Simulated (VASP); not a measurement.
HgPd, 2 atoms in the cell. The structure is tetragonal, space group P4/mmm (No. 123). The conventional cell has a = 3.013 Å, b = 3.013 Å, c = 3.696 Å, α = 90.00°, β = 90.00°, γ = 90.00°. Within 3.7 Å of Hg (site symmetry 4/mmm) lie 8 Pd at 2.82 Å and 6 Hg at 3.01 to 3.70 Å. Within 3.7 Å of Pd (site symmetry 4/mmm) lie 8 Hg at 2.82 Å and 6 Pd at 3.01 to 3.70 Å. 

| Property | Result |
| --- | --- |
| Program | VASP 6.6.1 |
| Task | vibrations by perturbation theory |
| Functional | LDA |
| Potentials or basis | VASP PAW LDA potentials, release 64 (Hg, Pd) |
| Cutoff | 520 eV |
| k mesh | 14 × 14 × 12 |
| Occupations | fermi-dirac, width 0.15 eV |
| Spin | no spin polarisation |
| Dipole correction | no |
| Further INCAR settings | ALGO = Normal; EDIFF = 1e-08; NBANDS = 18; IBRION = 8; NSW = 1 |

Potentials or basis: VASP PAW LDA potentials, release 64 (Hg, Pd).

The run is started by

```console
$ cat potpaw_LDA.64/Hg/POTCAR potpaw_LDA.64/Pd/POTCAR > POTCAR
$ mpirun -np 1 vasp_std > vasp.out
```

Hardware: 1 thread of Intel Xeon 8259CL, with other jobs on the host.

Estimate the wall time of this run.

Wall time 25 min on 1 thread of Intel Xeon 8259CL (shared host), peak memory 0.89 GiB. Counts: scf iterations 63, k points 252.
